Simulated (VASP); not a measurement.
# Be (Fm-3m) in VASP: notebook

Be is run at these levels: PBEsol; tasks: relaxation of cell and atoms.

All numbers are computed with VASP 6.6.1; they aren't measurements. Logs are shortened: lines on timing, memory, paths and dates and some standing lists are left out, and cuts for length are marked.

### Step 1. The cell of the first run

It takes space group Fm-3m (No. 225, cubic). Conventional cell: a = 2.477 Å, b = 2.477 Å, c = 2.477 Å, α = 90.00°, β = 90.00°, γ = 90.00°. Be (site symmetry m-3m) has 12 Be at 1.75 Å within 2.3 Å.

This isn't the form of Be at room conditions, which is hcp.

### Step 2. Relaxation of cell and atoms, PBEsol, target pressure 290 GPa, at which the enthalpy is minimised

Input file INCAR:

```
PREC = Accurate
ENCUT = 600
EDIFF = 1E-6
ISMEAR = -1
SIGMA = 0.05
LREAL = False
LASPH = True
NELM = 80
ALGO = Normal
ISIF = 3
LWAVE = False
LCHARG = False
GGA = PS
IBRION = 2
NSW = 60
EDIFFG = -0.005
PSTRESS = 2900.0
```

Input file KPOINTS:

```
regular mesh
0
Gamma
  26 26 26
```

Input file POSCAR:

```
Be
1.0
    0.0000000000      1.2384189863      1.2384189863
    1.2384189863      0.0000000000      1.2384189863
    1.2384189863      1.2384189863      0.0000000000
Be
1
Direct
    0.0000000000      0.0000000000      0.0000000000
```

Potentials or basis: VASP PAW PBE potentials, release 64 (Be).

Run with:

```console
cat potpaw_PBE.64/Be/POTCAR > POTCAR
mpirun -np 1 vasp_std > vasp.out
```

OUTCAR:

```text
PREC = Accurate
   ENCUT = 600
   EDIFF = 1E-6
   ISMEAR = -1
   LREAL = False
   LASPH = True
   NELM = 80
   ISIF = 3
   GGA = PS
   IBRION = 2
   NSW = 60
   EDIFFG = -0.005
   PSTRESS = 2900.0

 ion  position               nearest neighbor table
   1  0.000  0.000  0.000-

  LATTYP: Found a face centered cubic cell.
 ALAT       =     2.4768379726

  Lattice vectors:

 A1 = (   0.0000000000,   1.2384189863,   1.2384189863)
 A2 = (   1.2384189863,   0.0000000000,   1.2384189863)
 A3 = (   1.2384189863,   1.2384189863,   0.0000000000)

Analysis of symmetry for initial positions (statically):
=====================================================================
 Subroutine PRICEL returns:
 Original cell was already a primitive cell.

 Routine SETGRP: Setting up the symmetry group for a
 face centered cubic supercell.

 Subroutine GETGRP returns: Found 48 space group operations
 (whereof 48 operations were pure point group operations)
 out of a pool of 48 trial point group operations.

The static configuration has the point symmetry O_h .

Analysis of symmetry for dynamics (positions and initial velocities):
=====================================================================
 Subroutine PRICEL returns:
 Original cell was already a primitive cell.

 Routine SETGRP: Setting up the symmetry group for a
 face centered cubic supercell.

 Subroutine GETGRP returns: Found 48 space group operations
 (whereof 48 operations were pure point group operations)
 out of a pool of 48 trial point group operations.

The dynamic configuration has the point symmetry O_h .

 Subroutine INISYM returns: Found 48 space group operations
 (whereof 48 operations are pure point group operations),
 and found     1 'primitive' translations

----------------------------------------------------------------------------------------

                                     Primitive cell

  volume of cell :       3.7987

  direct lattice vectors                    reciprocal lattice vectors
     0.000000000  1.238418986  1.238418986    -0.403740580  0.403740580  0.403740580
     1.238418986  0.000000000  1.238418986     0.403740580 -0.403740580  0.403740580
     1.238418986  1.238418986  0.000000000     0.403740580  0.403740580 -0.403740580

  length of vectors
[... 81 lines left out ...]
   LREAL  =      F    real-space projection
   EDIFFG = -.5E-02   stopping-criterion for IOM
   NSW    =     60    number of steps for IOM
   IBRION =      2    ionic relax: 0-MD 1-quasi-New 2-CG
   NFREE  =      1    steps in history (QN), initial steepest desc. (CG)
   ISIF   =      3    stress and relaxation
   ISYM   =      2    0-nonsym 1-usesym 2-fastsym
   POTIM  = 0.5000    time-step for ionic-motion
   TEBEG  =    0.0;   TEEND  =   0.0 temperature during run
   PSTRESS= 2900.0 pullay stress
   NELECT =       2.0000    total number of electrons
   NUPDOWN=      -1.0000    fix difference up-down
   EMIN   =  10.00;   EMAX   =-10.00  energy-range for DOS
   EFERMI =   0.00;   METHOD = LEGACY
   ISMEAR =    -1;   SIGMA  =   0.05  broadening in eV -4-tet -1-fermi 0-gaus
   EFERMI_NEDOS =   21; number of points for ismear=-14 and -15
   IALGO  =     38    algorithm
   IMIX   =      4    mixing-type and parameters
     AMIX     =   0.40;   BMIX     =  1.00
     AMIX_MAG =   1.60;   BMIX_MAG =  1.00
  volume/ion in A,a.u.               =       3.80        25.63
  Fermi-wavevector in a.u.,A,eV,Ry     =   1.321926  2.498078 23.776032  1.747489
  Thomas-Fermi vector in A             =   2.451645
   LORBIT       =      0    0 simple, 1 ext, 2 COOP (PROOUT), +10 PAW based schemes
   GGA     = PS    functional components
   LHFCALC =     F    Hartree Fock is set to
   AEXX    =    0.0000 exact exchange contribution
   IVDW    =     0    specifies the selected vdW correction
   LEPSILON=     F    determine dielectric tensor
   LRPA    =     F    only Hartree local field effects (RPA)
 conjugate gradient relaxation of ions
 non-spin polarized calculation
  energy-cutoff  :      600.00
  volume of cell :        3.80
 maximum number of plane-waves:       138
 NGX is ok and might be reduce to    14

--------------------------------------- Ionic step        1  -------------------------------------------

 number of electron       2.0000000 magnetization

 Free energy of the ion-electron system (eV)
  ---------------------------------------------------
  ext. energy  EPLUGINS =         0.00000000
  ---------------------------------------------------
  free energy    TOTEN  =        -1.75599767 eV

  energy without entropy =       -1.75581246  energy(sigma->0) =       -1.75590506

------------------------ aborting loop because EDIFF is reached ----------------------------------------

  FORCE on cell =-STRESS in cart. coord.  units (eV):
  Direction    XX          YY          ZZ          XY          YZ          ZX
  --------------------------------------------------------------------------------------
  -------------------------------------------------------------------------------------
  Total        6.9833930      6.9833930      6.9833930      0.0000000     -0.0000000      0.0000000
  in kB     2945.3998826   2945.3998826   2945.3998826      0.0000000     -0.0000000      0.0000000
  external PRESSURE =      45.3998826 kB  Pullay stress =    2900.0000000 kB
[... 61 lines left out ...]
--------------------------------------- Ionic step        3  -------------------------------------------

 number of electron       2.0000000 magnetization

 Free energy of the ion-electron system (eV)
  ---------------------------------------------------
  ext. energy  EPLUGINS =         0.00000000
  ---------------------------------------------------
  free energy    TOTEN  =        -1.79127155 eV

  energy without entropy =       -1.79108497  energy(sigma->0) =       -1.79117826

 E-fermi :  15.4006     XC(G=0): -13.2801

 val. band max:       15.3666866752   @ k =  -0.3462   0.3462   0.0000
 cond. band min:      15.4560728830   @ k =  -0.3846   0.3462   0.0000
 fundamental gap:      0.0893862079
 Fermi energy:        15.4005663151

 k-point     1 :       0.0000    0.0000    0.0000
  band No.  band energies     occupation
      1      -0.4133      2.00000
      2      49.6235      0.00000
      3      49.6235      0.00000
      4      49.6235      0.00000
      5      61.7645      0.00000
[... 177 lines left out ...]
 k-point    24 :       0.3846    0.0385    0.0000
  band No.  band energies     occupation
      1       4.4330      2.00000
      2      23.1171      0.00000
      3      43.4075      0.00000
      4      45.4173      0.00000
      5      55.6003      0.00000

 [... further k-points ...]
[... 5 lines left out ...]
  --------------------------------------------------------------------------------------
  -------------------------------------------------------------------------------------
  Total        6.9110201      6.9110201      6.9110201      0.0000000     -0.0000000      0.0000000
  in kB     2900.1113572   2900.1113572   2900.1113572      0.0000000     -0.0000000      0.0000000
  external PRESSURE =       0.1113572 kB  Pullay stress =    2900.0000000 kB
[... 20 lines left out ...]
  energy  without entropy=       -1.7910849714  energy(sigma->0) =       -1.79117826

  enthalpy is  TOTEN    =         5.1194832274 eV   P V=        6.9107547742

 reached required accuracy - stopping structural energy minimisation
```

OSZICAR:

```text
N       E                     dE             d eps       ncg     rms          rms(c)
DAV:   1     0.146564837846E+01    0.14656E+01   -0.15696E+03  5920   0.399E+02
DAV:   2    -0.184822981491E+01   -0.33139E+01   -0.31605E+01  6455   0.606E+01
DAV:   3    -0.185265713034E+01   -0.44273E-02   -0.44273E-02  6045   0.196E+00
DAV:   4    -0.185265792817E+01   -0.79783E-06   -0.79785E-06  6705   0.245E-02
[... 12 lines left out ...]
       N       E                     dE             d eps       ncg     rms          rms(c)
DAV:   1    -0.179129128116E+01    0.71494E-01   -0.14640E-03  5180   0.532E-01    0.264E-02
DAV:   2    -0.179127711114E+01    0.14170E-04   -0.15321E-06  6345   0.192E-02    0.164E-02
DAV:   3    -0.179127175031E+01    0.53608E-05   -0.24681E-06  5365   0.256E-02    0.664E-04
DAV:   4    -0.179127154681E+01    0.20350E-06   -0.11686E-08  2640   0.163E-03
   3 F= 0.51194832E+01 E0= 0.51195765E+01  d E =-.271295E-03
```

Wall time 4 s (1 thread of Intel Xeon 6975P-C (Granite Rapids), shared host); peak memory 0.12 GiB.

What came out:

* Free energy: -1.7913 eV
* Relaxed volume: 3.82 Å³/atom
* Relaxed cell: a = 1.754 Å, b = 1.754 Å, c = 1.754 Å, α = 60.00°, β = 60.00°, γ = 60.00°
* Space group after relaxing (to 0.1 Å): Fm-3m (No. 225)
* Energy change on relaxing (the run minimises the enthalpy): -35.3 meV/atom
* Ionic steps: 3
* Pressure after relaxing: 290.0 GPa
* Band gap on the k mesh: zero (bands 1 and 2 overlap by 1.26 eV)

The path:
```
step  energy change (eV)  largest force (eV/Å)  pressure (GPa)  volume (Å³)
   1              0.0000                0.0000          294.54         3.80
   2             -0.1068                0.0000          280.86         3.86
   3             -0.0353                0.0000          290.01         3.82
```

Final structure:
```
Be
1.0
     0.00000    1.24052    1.24052
     1.24052    0.00000    1.24052
     1.24052    1.24052    0.00000
Be
1
Direct
  0.00000 0.00000 0.00000
```

Caveat: the cell is relaxed towards a set pressure, so the run minimises the enthalpy, not the energy; the PAW data sets were made with another functional, which shifts forces and pressure a little.

### Step 3. Relaxation of cell and atoms, PBEsol, target pressure 290 GPa, at which the enthalpy is minimised

Input file INCAR:

```
  ALGO = Normal
  EDIFF = 1E-6
  EDIFFG = -0.005
  ENCUT = 600
  GGA = PS
  IBRION = 2
  ISIF = 3
  ISMEAR = -1
  LASPH = True
  LCHARG = False
  LREAL = False
  LWAVE = False
  NELM = 60
  NSW = 32
  PREC = Accurate
  PSTRESS = 2900.0
  SIGMA = 0.05
```

Input file KPOINTS:

```
k-points
0
Gamma
  26 26 26
```

Input file POSCAR:

```
Be
1.0
    0.0000000000      1.2391091844      1.2391091844
    1.2391091844      0.0000000000      1.2391091844
    1.2391091844      1.2391091844      0.0000000000
Be
1
Direct
    0.0000000000      0.0000000000      0.0000000000
```

Potentials or basis: VASP PAW PBE potentials, release 64 (Be).

Run with:

```console
cat potpaw_PBE.64/Be/POTCAR > POTCAR
mpirun -np 1 vasp_std > vasp.out
```

It took 3.9 s on 1 thread of Intel Xeon 6975P-C (Granite Rapids), shared host; peak memory 0.12 GiB.

It converged, with:

```
Free energy                                                : -1.7912 eV
Relaxed volume                                             : 3.82 Å³/atom
Relaxed cell                                               : a = 1.754 Å, b = 1.754 Å, c = 1.754 Å, α = 60.00°, β = 60.00°, γ = 60.00°
Space group after relaxing (to 0.1 Å)                      : Fm-3m (No. 225)
Energy change on relaxing (the run minimises the enthalpy) : -23.5 meV/atom
Ionic steps                                                : 3
Pressure after relaxing                                    : 290.0 GPa
Band gap on the k mesh                                     : zero (bands 1 and 2 overlap by 1.26 eV)
```

Step by step:
```
step  energy change (eV)  largest force (eV/Å)  pressure (GPa)  volume (Å³)
   1              0.0000                0.0000          293.04         3.81
   2             -0.0719                0.0000          283.83         3.84
   3             -0.0235                0.0000          290.02         3.82
```

Final structure:
```
CELL_PARAMETERS angstrom
0.00000 1.24051 1.24051
1.24051 0.00000 1.24051
1.24051 1.24051 0.00000
ATOMIC_POSITIONS crystal
Be 0.00000 0.00000 0.00000
```

Levels at points of the mesh, in eV from the Fermi level:
```csv
k point,band 1,band 2,band 3,band 4,band 5
"(0.00, 0.00, 0.00)",-15.81,34.22,34.22,34.22,46.36
"(0.50, 0.00, 0.00)",-9.16,3.65,28.94,28.94,41.46
"(0.50, 0.50, 0.00)",-4.57,7.54,16.29,16.29,23.39
```

Caveat: the cell is relaxed towards a set pressure, so the run minimises the enthalpy, not the energy; the PAW data sets were made with another functional, which shifts forces and pressure a little.

The gap in the log of VASP goes by the Fermi energy; the results here count the filled bands.